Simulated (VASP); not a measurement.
# Hf (Im-3m) in VASP: single point with PBEsol

Aim: the single point of Hf with PBEsol.

Everything below comes from runs of VASP 6.6.1. Logs are shortened: lines on timing, memory, paths and dates and some standing lists are left out, and cuts for length are marked.

## (1) The cell of the first run

Symmetry: Im-3m, No. 229, cubic system. The conventional cell has a = 3.610 Å, b = 3.610 Å, c = 3.610 Å, α = 90.00°, β = 90.00°, γ = 90.00°. Hf (site symmetry m-3m) has 14 Hf at 3.13 to 3.61 Å within 4.1 Å.

This isn't the form of Hf at room conditions, which is hcp.

## (2) Single point, PBEsol

File INCAR:

```
ALGO = Normal
EDIFF = 1E-6
ENCUT = 500
GGA = PS
GGA_COMPAT = False
ISIF = 2
ISMEAR = 1
LASPH = True
LCHARG = False
LREAL = False
LWAVE = False
NBANDS = 11
NELM = 120
PREC = Accurate
SIGMA = 0.1
```

File KPOINTS:

```
k-points
0
Gamma
  9 9 9
```

File POSCAR:

```
Hf
1.0
   -1.8050000000      1.8050000000      1.8050000000
    1.8050000000     -1.8050000000      1.8050000000
    1.8050000000      1.8050000000     -1.8050000000
Hf
1
Direct
    0.0000000000      0.0000000000      0.0000000000
```

Potentials or basis: VASP PAW PBE potentials, release 64 (Hf_pv).

Command:

```sh
$ cat potpaw_PBE.64/Hf_pv/POTCAR > POTCAR
$ mpirun -np 1 vasp_std > vasp.out
```

OUTCAR:

```text
EDIFF = 1E-6
   ENCUT = 500
   GGA = PS
   ISIF = 2
   ISMEAR = 1
   LASPH = True
   LREAL = False
   NELM = 120
   PREC = Accurate

 ion  position               nearest neighbor table
   1  0.000  0.000  0.000-

  LATTYP: Found a body centered cubic cell.
 ALAT       =     3.6100000000

  Lattice vectors:

 A1 = (  -1.8050000000,   1.8050000000,   1.8050000000)
 A2 = (   1.8050000000,  -1.8050000000,   1.8050000000)
 A3 = (   1.8050000000,   1.8050000000,  -1.8050000000)

Analysis of symmetry for initial positions (statically):
=====================================================================
 Subroutine PRICEL returns:
 Original cell was already a primitive cell.

 Routine SETGRP: Setting up the symmetry group for a
 body centered cubic supercell.

 Subroutine GETGRP returns: Found 48 space group operations
 (whereof 48 operations were pure point group operations)
 out of a pool of 48 trial point group operations.

The static configuration has the point symmetry O_h .

Analysis of symmetry for dynamics (positions and initial velocities):
=====================================================================
 Subroutine PRICEL returns:
 Original cell was already a primitive cell.

 Routine SETGRP: Setting up the symmetry group for a
 body centered cubic supercell.

 Subroutine GETGRP returns: Found 48 space group operations
 (whereof 48 operations were pure point group operations)
 out of a pool of 48 trial point group operations.

The dynamic configuration has the point symmetry O_h .

 Subroutine INISYM returns: Found 48 space group operations
 (whereof 48 operations are pure point group operations),
 and found     1 'primitive' translations

----------------------------------------------------------------------------------------

                                     Primitive cell

  volume of cell :      23.5229

  direct lattice vectors                    reciprocal lattice vectors
    -1.805000000  1.805000000  1.805000000     0.000000000  0.277008310  0.277008310
     1.805000000 -1.805000000  1.805000000     0.277008310  0.000000000  0.277008310
     1.805000000  1.805000000 -1.805000000     0.277008310  0.277008310  0.000000000

  length of vectors
     3.126351708  3.126351708  3.126351708     0.391748909  0.391748909  0.391748909

  position of ions in fractional coordinates (direct lattice)
     0.000000000  0.000000000  0.000000000

  ion indices of the primitive-cell ions
   primitive index   ion index
                 1           1

----------------------------------------------------------------------------------------

 KPOINTS: k-points

Automatic generation of k-mesh.
 Grid dimensions read from file:
 generate k-points for:    9    9    9

 Generating k-lattice:

  Cartesian coordinates                     Fractional coordinates (reciprocal lattice)
     0.000000000  0.030778701  0.030778701     0.111111111  0.000000000  0.000000000
     0.030778701  0.000000000  0.030778701     0.000000000  0.111111111  0.000000000
     0.030778701  0.030778701  0.000000000     0.000000000  0.000000000  0.111111111

  Length of vectors
     0.043527657  0.043527657  0.043527657

  Shift w.r.t. Gamma in fractional coordinates (k-lattice)
     0.000000000  0.000000000  0.000000000

 Subroutine IBZKPT returns following result:
 ===========================================

 Found     35 irreducible k-points:

 Following reciprocal coordinates:
            Coordinates               Weight
  0.000000  0.000000  0.000000      1.000000
  0.111111  0.000000  0.000000     12.000000
  0.222222  0.000000  0.000000     12.000000
  0.333333  0.000000  0.000000     12.000000
  0.444444  0.000000  0.000000     12.000000
  0.111111  0.111111  0.000000     24.000000
[... 16 lines left out ...]
 -0.333333  0.444444  0.111111     48.000000
 -0.444444 -0.444444  0.111111     24.000000
 [... further k-points ...]
   k-points           NKPTS =     35   k-points in BZ     NKDIM =     35   number of bands    NBANDS=     11
   number of dos      NEDOS =    301   number of ions     NIONS =      1
   total plane-waves  NPLWV =  13824
   dimension x,y,z NGX =    24 NGY =   24 NGZ =   24
   dimension x,y,z NGXF=    48 NGYF=   48 NGZF=   48
   ions per type =               1
   NGX,Y,Z   is equivalent  to a cutoff of  12.76, 12.76, 12.76 a.u.
   NGXF,Y,Z  is equivalent  to a cutoff of  25.52, 25.52, 25.52 a.u.
 SYSTEM =  unknown system
   PREC   = accura    normal or accurate (medium, high low for compatibility)
   ISTART =      0    job   : 0-new  1-cont  2-samecut
   ICHARG =      2    charge: 1-file 2-atom 10-const
   ISPIN  =      1    spin polarized calculation?
   LNONCOLLINEAR =      F non collinear calculations
   LSORBIT =      F    spin-orbit coupling
   LASPH  =      T    aspherical Exc in radial PAW
   ENCUT  =  500.0 eV  36.75 Ry    6.06 a.u.   5.70  5.70  5.70*2*pi/ulx,y,z
   NELM   =    120;   NELMIN=  2; NELMDL= -5     # of ELM steps
   EDIFF  = 0.1E-05   stopping-criterion for ELM
   LREAL  =      F    real-space projection
   EDIFFG = 0.1E-04   stopping-criterion for IOM
   NSW    =      0    number of steps for IOM
   IBRION =     -1    ionic relax: 0-MD 1-quasi-New 2-CG
   NFREE  =      0    steps in history (QN), initial steepest desc. (CG)
   ISIF   =      2    stress and relaxation
   ISYM   =      2    0-nonsym 1-usesym 2-fastsym
   POTIM  = 0.5000    time-step for ionic-motion
   TEBEG  =    0.0;   TEEND  =   0.0 temperature during run
   PSTRESS=    0.0 pullay stress
   NELECT =      10.0000    total number of electrons
   NUPDOWN=      -1.0000    fix difference up-down
   EMIN   =  10.00;   EMAX   =-10.00  energy-range for DOS
   EFERMI =   0.00;   METHOD = LEGACY
   ISMEAR =     1;   SIGMA  =   0.10  broadening in eV -4-tet -1-fermi 0-gaus
   EFERMI_NEDOS =   21; number of points for ismear=-14 and -15
   IALGO  =     38    algorithm
   IMIX   =      4    mixing-type and parameters
     AMIX     =   0.40;   BMIX     =  1.00
     AMIX_MAG =   1.60;   BMIX_MAG =  1.00
  volume/ion in A,a.u.               =      23.52       158.74
  Fermi-wavevector in a.u.,A,eV,Ry     =   1.230961  2.326179 20.616432  1.515265
  Thomas-Fermi vector in A             =   2.365789
   LORBIT       =      0    0 simple, 1 ext, 2 COOP (PROOUT), +10 PAW based schemes
   GGA     = PS    functional components
   LHFCALC =     F    Hartree Fock is set to
   AEXX    =    0.0000 exact exchange contribution
   IVDW    =     0    specifies the selected vdW correction
   LEPSILON=     F    determine dielectric tensor
   LRPA    =     F    only Hartree local field effects (RPA)
 non-spin polarized calculation
 Methfessel and Paxton  Order N= 1 SIGMA  =   0.10
  energy-cutoff  :      500.00
  volume of cell :       23.52
 maximum number of plane-waves:       610
   NGX = 11   NGY = 11   NGZ = 11

 number of electron      10.0000001 magnetization

 Free energy of the ion-electron system (eV)
  ---------------------------------------------------
  ext. energy  EPLUGINS =         0.00000000
  ---------------------------------------------------
  free energy    TOTEN  =       -10.25049435 eV

  energy without entropy =      -10.24937953  energy(sigma->0) =      -10.25012274

 E-fermi :   4.1334     XC(G=0): -11.1641

 val. band max:        4.1202913000   @ k =  -0.4444   0.4444   0.1111
 cond. band min:       4.1336212832   @ k =   0.2222   0.2222   0.0000
 fundamental gap:      0.0133299831
 Fermi energy:         4.1334293768

 k-point     1 :       0.0000    0.0000    0.0000
  band No.  band energies     occupation
      1     -25.8892      2.00000
      2     -25.8892      2.00000
      3     -25.8892      2.00000
      4      -2.7905      2.00000
      5       5.5557     -0.00000
      6       5.5557     -0.00000
      7       5.5557     -0.00000
      8       8.2057      0.00000
      9       8.2057      0.00000
     10      17.1697      0.00000
     11      17.1697      0.00000

 k-point     2 :       0.1111    0.0000    0.0000
  band No.  band energies     occupation
      1     -25.9752      2.00000
      2     -25.9165      2.00000
      3     -25.8895      2.00000
      4      -2.3655      2.00000
      5       5.2714     -0.00000
      6       5.4155     -0.00000
      7       5.9760     -0.00000
      8       7.8231      0.00000
      9       8.2086      0.00000
     10      17.1447      0.00000
     11      17.5251      0.00000

 k-point     3 :       0.2222    0.0000    0.0000
  band No.  band energies     occupation
      1     -26.1868      2.00000
      2     -25.9849      2.00000
      3     -25.8900      2.00000
      4      -1.2295      2.00000
      5       4.6462     -0.00000
      6       4.8125     -0.00000
      7       7.1910      0.00000
      8       7.6585      0.00000
      9       8.2979      0.00000
     10      17.1352      0.00000
     11      17.4664      0.00000

 k-point     4 :       0.3333    0.0000    0.0000
  band No.  band energies     occupation
      1     -26.4178      2.00000
      2     -26.0615      2.00000
      3     -25.8908      2.00000
      4       0.1069      2.00000
      5       4.0495      1.99891
      6       4.3620     -0.00573
      7       7.9726      0.00000
      8       8.5698      0.00000
      9       9.0270      0.00000
     10      15.8348      0.00000
     11      15.8548      0.00000
[... 239 lines left out ...]
 k-point    22 :      -0.4444    0.4444    0.1111
  band No.  band energies     occupation
      1     -26.5412      2.00000
      2     -26.1423      2.00000
      3     -25.9515      2.00000
      4       1.1915      2.00000
      5       4.1203      1.22025
      6       4.2683     -0.06693
      7       7.1311      0.00000
      8       9.3443      0.00000
      9      10.7844      0.00000
     10      13.7768      0.00000
     11      16.0363      0.00000

 k-point    23 :      -0.3333    0.4444    0.1111
  band No.  band energies     occupation
      1     -26.4610      2.00000
      2     -26.1860      2.00000
      3     -26.0011      2.00000
      4       1.5321      2.00000
      5       3.5646      2.00000
      6       4.5638     -0.00000
      7       6.9453      0.00000
      8       8.7470      0.00000
      9      10.4486      0.00000
     10      14.2345      0.00000
     11      17.1590      0.00000

 k-point    24 :      -0.4444   -0.4444    0.1111
  band No.  band energies     occupation
      1     -26.5136      2.00000
      2     -26.2224      2.00000
      3     -26.0005      2.00000
      4       1.8806      2.00000
      5       3.7886      2.00001
      6       4.1842      0.25163
      7       6.9034      0.00000
      8       9.4661      0.00000
      9      11.8259      0.00000
     10      12.7470      0.00000
     11      16.1140      0.00000

 [... further k-points ...]

------------------------ aborting loop because EDIFF is reached ----------------------------------------

  FORCE on cell =-STRESS in cart. coord.  units (eV):
  Direction    XX          YY          ZZ          XY          YZ          ZX
  --------------------------------------------------------------------------------------
  -------------------------------------------------------------------------------------
  Total       -1.3674815     -1.3674815     -1.3674815     -0.0000000      0.0000000     -0.0000000
  in kB      -93.1409002    -93.1409002    -93.1409002     -0.0000000      0.0000000     -0.0000000
  external PRESSURE =     -93.1409002 kB  Pullay stress =       0.0000000 kB

 VOLUME and BASIS-vectors are now :
 -----------------------------------------------------------------------------
  energy-cutoff  :      500.00
  volume of cell :       23.52
      direct lattice vectors                 reciprocal lattice vectors
    -1.805000000  1.805000000  1.805000000     0.000000000  0.277008310  0.277008310
     1.805000000 -1.805000000  1.805000000     0.277008310  0.000000000  0.277008310
     1.805000000  1.805000000 -1.805000000     0.277008310  0.277008310  0.000000000

 POSITION                                       TOTAL-FORCE (eV/Angst)
 -----------------------------------------------------------------------------------
      0.00000      0.00000      0.00000         0.000000     -0.000000      0.000000
 -----------------------------------------------------------------------------------
    total drift:                                0.000000     -0.000000     -0.000000

  FREE ENERGIE OF THE ION-ELECTRON SYSTEM (eV)
  ---------------------------------------------------
  free  energy   TOTEN  =       -10.2504943500 eV

  energy  without entropy=      -10.2493795269  energy(sigma->0) =      -10.25012274
```

Run time: 5.6 s. Hardware: 1 thread of Intel Xeon 8481C, shared host; peak memory 0.14 GiB.

Results:

```
Free energy            : -10.2505 eV
Pressure               : -9.3 GPa
Band gap on the k mesh : zero (bands 5 and 6 overlap by 2.17 eV)
```

Caveat: the cell stands under tension; the PAW data sets were made with another functional, which shifts forces and pressure a little; spin-orbit coupling is left out, which moves the levels of the heavy elements.
